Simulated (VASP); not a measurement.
# Pb8O in VASP: single point with PBE

Aim: the single point of Pb8O with PBE.

All numbers are computed with VASP 6.6.1; they aren't measurements. Logs are shortened: lines on timing, memory, paths and dates and some standing lists are left out, and cuts for length are marked.

## Step 1: The cell of the first run

The cell holds a slab with vacuum, 9 atoms: a = 7.130 Å, b = 7.130 Å, c = 18.123 Å, α = 90.00°, β = 90.00°, γ = 120.00°.

## Step 2: Single point, PBE

Input file INCAR:

```
  PREC = Accurate
  ENCUT = 520
  EDIFF = 1E-6
  ISMEAR = 0
  SIGMA = 0.1
  LREAL = F
  LASPH = T
  NELM = 100
  ALGO = Fast
  ISIF = 2
  LWAVE = F
  LCHARG = T
  LDIPOL = T
  IDIPOL = 3
  DIPOL = 0.5 0.5 0.311
  GGA = PE
  LELF = T
  LVHAR = T
  LVACPOTAV = T
  NBANDS = 69
```

Input file KPOINTS:

```
Automatic mesh
0
Gamma
  6 6 1
```

Input file POSCAR:

```
Pb8O
1.0
    7.1295023335      0.0000000000      0.0000000000
   -3.5647511668      6.1743301372      0.0000000000
    0.0000000000      0.0000000000     18.1234889141
Pb O
8 1
Direct
    0.3333333333      0.1666666667      0.2207080557
    0.3333333333      0.6666666667      0.2207080557
    0.8333333333      0.1666666667      0.2207080557
    0.8333333333      0.6666666667      0.2207080557
    0.1666666667      0.3333333333      0.3654643400
    0.1666666667      0.8333333333      0.3654643400
    0.6666666667      0.3333333333      0.3654643400
    0.6666666667      0.8333333333      0.3654643400
    0.1666666667      0.5000000000      0.4552535468
```

Potentials or basis: VASP PAW PBE potentials, release 64 (Pb_d, O).

Command:

```sh
$ cat potpaw_PBE.64/Pb_d/POTCAR potpaw_PBE.64/O/POTCAR > POTCAR
$ mpirun -np 1 vasp_std > vasp.out
```

OUTCAR:

```text
PREC = Accurate
   ENCUT = 520
   EDIFF = 1E-6
   ISMEAR = 0
   LREAL = F
   LASPH = T
   NELM = 100
   ISIF = 2
   GGA = PE

 ion  position               nearest neighbor table
   1  0.333  0.167  0.221-   5 3.33   7 3.33   6 3.33   3 3.56   3 3.56   4 3.56   4 3.56   2 3.56
                             2 3.56
   2  0.333  0.667  0.221-   6 3.33   8 3.33   5 3.33   4 3.56   4 3.56   3 3.56   3 3.56   1 3.56
                             1 3.56
   3  0.833  0.167  0.221-   7 3.33   5 3.33   8 3.33   1 3.56   1 3.56   2 3.56   2 3.56   4 3.56
                             4 3.56
   4  0.833  0.667  0.221-   8 3.33   6 3.33   7 3.33   2 3.56   2 3.56   1 3.56   1 3.56   3 3.56
                             3 3.56
   5  0.167  0.333  0.365-   9 2.01   1 3.33   3 3.33   2 3.33   7 3.56   7 3.56   8 3.56   8 3.56
                             6 3.56   6 3.56
   6  0.167  0.833  0.365-   9 2.88   2 3.33   4 3.33   1 3.33   8 3.56   8 3.56   7 3.56   7 3.56
                             5 3.56   5 3.56
   7  0.667  0.333  0.365-   3 3.33   1 3.33   4 3.33   5 3.56   5 3.56   6 3.56   6 3.56   8 3.56
                             8 3.56
   8  0.667  0.833  0.365-   4 3.33   2 3.33   3 3.33   6 3.56   6 3.56   5 3.56   5 3.56   7 3.56
                             7 3.56
   9  0.167  0.500  0.455-   5 2.01   6 2.88

  LATTYP: Found a hexagonal cell.
 ALAT       =     7.1295023335
 C/A-ratio  =     2.5420412346

  Lattice vectors:

 A1 = (   7.1295023335,   0.0000000000,   0.0000000000)
 A2 = (  -3.5647511668,   6.1743301372,   0.0000000000)
 A3 = (   0.0000000000,   0.0000000000,  18.1234889141)

Analysis of symmetry for initial positions (statically):
=====================================================================
 Subroutine PRICEL returns:
 Original cell was already a primitive cell.

 Routine SETGRP: Setting up the symmetry group for a
 hexagonal supercell.

 Subroutine GETGRP returns: Found  1 space group operations
 (whereof  1 operations were pure point group operations)
 out of a pool of 24 trial point group operations.

The static configuration has the point symmetry C_1 .

Analysis of symmetry for dynamics (positions and initial velocities):
=====================================================================
 Subroutine PRICEL returns:
 Original cell was already a primitive cell.

 Routine SETGRP: Setting up the symmetry group for a
 hexagonal supercell.

 Subroutine GETGRP returns: Found  1 space group operations
 (whereof  1 operations were pure point group operations)
 out of a pool of 24 trial point group operations.

The dynamic configuration has the point symmetry C_1 .

 Subroutine INISYM returns: Found  1 space group operations
 (whereof  1 operations are pure point group operations),
 and found     1 'primitive' translations

----------------------------------------------------------------------------------------

                                     Primitive cell

  volume of cell :     797.7942

  direct lattice vectors                    reciprocal lattice vectors
     7.129502333  0.000000000  0.000000000     0.140262245  0.080980445  0.000000000
    -3.564751167  6.174330137  0.000000000     0.000000000  0.161960889  0.000000000
     0.000000000  0.000000000 18.123488914     0.000000000  0.000000000  0.055177014

  length of vectors
     7.129502333  7.129502334 18.123488914     0.161960889  0.161960889  0.055177014

  position of ions in fractional coordinates (direct lattice)
     0.333333333  0.166666667  0.220708056
     0.333333333  0.666666667  0.220708056
     0.833333333  0.166666667  0.220708056
     0.833333333  0.666666667  0.220708056
     0.166666667  0.333333333  0.365464340
     0.166666667  0.833333333  0.365464340
     0.666666667  0.333333333  0.365464340
     0.666666667  0.833333333  0.365464340
     0.166666667  0.500000000  0.455253547

  ion indices of the primitive-cell ions
   primitive index   ion index
                 1           1
                 2           2
                 3           3
                 4           4
                 5           5
                 6           6
                 7           7
                 8           8
                 9           9

----------------------------------------------------------------------------------------

 KPOINTS: Automatic mesh

Automatic generation of k-mesh.
 Grid dimensions read from file:
 generate k-points for:    6    6    1

 Generating k-lattice:

  Cartesian coordinates                     Fractional coordinates (reciprocal lattice)
     0.023377041  0.013496741  0.000000000     0.166666667  0.000000000  0.000000000
     0.000000000  0.026993482  0.000000000     0.000000000  0.166666667  0.000000000
     0.000000000  0.000000000  0.055177014     0.000000000  0.000000000  1.000000000

  Length of vectors
     0.026993482  0.026993482  0.055177014

  Shift w.r.t. Gamma in fractional coordinates (k-lattice)
     0.000000000  0.000000000  0.000000000

 Subroutine IBZKPT returns following result:
 ===========================================

 Found     20 irreducible k-points:

 Following reciprocal coordinates:
            Coordinates               Weight
  0.000000  0.000000  0.000000      1.000000
  0.166667  0.000000  0.000000      2.000000
  0.000000  0.166667  0.000000      2.000000
 -0.166667  0.166667  0.000000      2.000000
  0.333333 -0.000000  0.000000      2.000000
  0.000000  0.333333  0.000000      2.000000
[... 12 lines left out ...]
  0.500000 -0.166667  0.000000      2.000000
  0.333333  0.333333  0.000000      2.000000
   k-points           NKPTS =     20   k-points in BZ     NKDIM =     20   number of bands    NBANDS=     69
   number of dos      NEDOS =    301   number of ions     NIONS =      9
   total plane-waves  NPLWV = 408240
   dimension x,y,z NGX =    54 NGY =   54 NGZ =  140
   dimension x,y,z NGXF=   108 NGYF=  108 NGZF=  280
   ions per type =               8   1
   NGX,Y,Z   is equivalent  to a cutoff of  12.59, 12.59, 12.84 a.u.
   NGXF,Y,Z  is equivalent  to a cutoff of  25.18, 25.18, 25.68 a.u.
 SYSTEM =  unknown system
   PREC   = accura    normal or accurate (medium, high low for compatibility)
   ISTART =      0    job   : 0-new  1-cont  2-samecut
   ICHARG =      2    charge: 1-file 2-atom 10-const
   ISPIN  =      1    spin polarized calculation?
   LNONCOLLINEAR =      F non collinear calculations
   LSORBIT =      F    spin-orbit coupling
   LASPH  =      T    aspherical Exc in radial PAW
   ENCUT  =  520.0 eV  38.22 Ry    6.18 a.u.  13.26 13.26 33.70*2*pi/ulx,y,z
   NELM   =    100;   NELMIN=  2; NELMDL= -5     # of ELM steps
   EDIFF  = 0.1E-05   stopping-criterion for ELM
   LREAL  =      F    real-space projection
   EDIFFG = 0.1E-04   stopping-criterion for IOM
   NSW    =      0    number of steps for IOM
   IBRION =     -1    ionic relax: 0-MD 1-quasi-New 2-CG
   NFREE  =      0    steps in history (QN), initial steepest desc. (CG)
   ISIF   =      2    stress and relaxation
   ISYM   =      2    0-nonsym 1-usesym 2-fastsym
   POTIM  = 0.5000    time-step for ionic-motion
   TEBEG  =    0.0;   TEEND  =   0.0 temperature during run
   PSTRESS=    0.0 pullay stress
   NELECT =     118.0000    total number of electrons
   NUPDOWN=      -1.0000    fix difference up-down
   EMIN   =  10.00;   EMAX   =-10.00  energy-range for DOS
   EFERMI =   0.00;   METHOD = LEGACY
   ISMEAR =     0;   SIGMA  =   0.10  broadening in eV -4-tet -1-fermi 0-gaus
   EFERMI_NEDOS =   21; number of points for ismear=-14 and -15
   IALGO  =     68    algorithm
   IMIX   =      4    mixing-type and parameters
     AMIX     =   0.40;   BMIX     =  1.00
     AMIX_MAG =   1.60;   BMIX_MAG =  1.00
  volume/ion in A,a.u.               =      88.64       598.20
  Fermi-wavevector in a.u.,A,eV,Ry     =   0.865775  1.636078 10.198477  0.749567
  Thomas-Fermi vector in A             =   1.984068
   LORBIT       =      0    0 simple, 1 ext, 2 COOP (PROOUT), +10 PAW based schemes
   GGA     = PE    functional components
   LHFCALC =     F    Hartree Fock is set to
   AEXX    =    0.0000 exact exchange contribution
   IVDW    =     0    specifies the selected vdW correction
   LEPSILON=     F    determine dielectric tensor
   LRPA    =     F    only Hartree local field effects (RPA)
 non-spin polarized calculation
 RMM-DIIS sequential band-by-band and
 Gauss-broadening in eV      SIGMA  =   0.10
  energy-cutoff  :      520.00
  volume of cell :      797.79
 maximum number of plane-waves:     21505
 NGX is ok and might be reduce to    54

 number of electron     118.0000031 magnetization

 dipolmoment           0.000000      0.000000      0.346565 electrons x Angstroem

 Free energy of the ion-electron system (eV)
  ---------------------------------------------------
  ext. energy  EPLUGINS =         0.00000000
  ---------------------------------------------------
  free energy    TOTEN  =       -32.31574402 eV

  energy without entropy =      -32.28437158  energy(sigma->0) =      -32.30005780

 E-fermi :  -0.9056     XC(G=0):  -3.9820

 val. band max:       -0.9121130854   @ k =   0.3333   0.3333   0.0000
 cond. band min:      -0.9034293350   @ k =   0.0000   0.5000   0.0000
 fundamental gap:      0.0086837504
 Fermi energy:        -0.9055827878

 k-point     1 :       0.0000    0.0000    0.0000
  band No.  band energies     occupation
      1     -18.9769      2.00000
      2     -18.0197      2.00000
      3     -18.0114      2.00000
      4     -18.0036      2.00000
      5     -17.9607      2.00000
      6     -17.9484      2.00000
[... 61 lines left out ...]
     68       2.3191      0.00000
     69       2.9938      0.00000
[... 1366 lines left out ...]
     68       2.1189      0.00000
     69       2.2285      0.00000

------------------------ aborting loop because EDIFF is reached ----------------------------------------

  FORCE on cell =-STRESS in cart. coord.  units (eV):
  Direction    XX          YY          ZZ          XY          YZ          ZX
  --------------------------------------------------------------------------------------
  -------------------------------------------------------------------------------------
  Total       -1.0984638     -1.2889323      3.0161952     -0.0832656      0.6389832     -0.8177750
  in kB       -2.2059998     -2.5885098      6.0573009     -0.1672190      1.2832436     -1.6423039
  external PRESSURE =       0.4209305 kB  Pullay stress =       0.0000000 kB

 VOLUME and BASIS-vectors are now :
 -----------------------------------------------------------------------------
  energy-cutoff  :      520.00
  volume of cell :      797.79
      direct lattice vectors                 reciprocal lattice vectors
     7.129502333  0.000000000  0.000000000     0.140262245  0.080980445  0.000000000
    -3.564751167  6.174330137  0.000000000     0.000000000  0.161960889  0.000000000
     0.000000000  0.000000000 18.123488914     0.000000000  0.000000000  0.055177014

 POSITION                                       TOTAL-FORCE (eV/Angst)
 -----------------------------------------------------------------------------------
      1.78238      1.02906      4.00000         0.274697      0.051744     -0.355411
     -0.00000      4.11622      4.00000         0.004181      0.239875     -0.357704
      5.34713      1.02906      4.00000        -0.265179     -0.041075     -0.263600
      3.56475      4.11622      4.00000        -0.014242     -0.047564     -0.203238
      0.00000      2.05811      6.62349         0.256877     -0.416767     -0.116147
     -1.78238      5.14528      6.62349         0.262340     -0.436235      0.799948
      3.56475      2.05811      6.62349         0.069872     -0.031442      0.254769
      1.78238      5.14528      6.62349        -0.085249     -0.038254      0.205507
     -0.59413      3.08717      8.25078        -0.503296      0.719718      0.035877
 -----------------------------------------------------------------------------------
    total drift:                               -0.000022     -0.000046     -0.000242

  FREE ENERGIE OF THE ION-ELECTRON SYSTEM (eV)
  ---------------------------------------------------
  free  energy   TOTEN  =       -32.3157440247 eV

  energy  without entropy=      -32.2843715775  energy(sigma->0) =      -32.30005780

 vacuum level on the upper side and lower side of the slab         4.365         2.941
```

Run time: 29 min. Hardware: 1 thread of Oxide Virtual Turin-like, shared host; peak memory 1.3 GiB.

Results:

```
Free energy            : -32.3157 eV
Largest force          : 0.948 eV/Å
Band gap on the k mesh : zero (bands 59 and 60 overlap by 0.11 eV)
```

Forces on the atoms (eV/Å):
```
Pb   0.275  0.052 -0.355
Pb   0.004  0.240 -0.358
Pb  -0.265 -0.041 -0.264
Pb  -0.014 -0.048 -0.203
Pb   0.257 -0.417 -0.116
Pb   0.262 -0.436  0.800
Pb   0.070 -0.031  0.255
Pb  -0.085 -0.038  0.206
O   -0.503  0.720  0.036
```

Levels at points of the mesh, in eV from the Fermi level:
| k point | band 56 | band 57 | band 58 | band 59 | band 60 | band 61 | band 62 | band 63 |
| --- | --- | --- | --- | --- | --- | --- | --- | --- |
| (0.00, 0.00, 0.00) | -2.14 | -1.19 | -0.93 | -0.39 | 1.34 | 1.67 | 1.78 | 2.08 |
| (0.50, 0.00, 0.00) | -1.11 | -0.94 | -0.13 | -0.07 | -0.03 | 0.15 | 0.69 | 1.52 |
| (0.00, 0.50, 0.00) | -1.05 | -0.92 | -0.40 | -0.06 | 0.00 | 0.21 | 0.42 | 1.57 |
| (0.50, 0.50, 0.00) | -1.05 | -0.91 | -0.45 | -0.13 | -0.08 | 0.03 | 1.03 | 1.53 |

Caveat: spin-orbit coupling is left out, which moves the levels of the heavy elements.
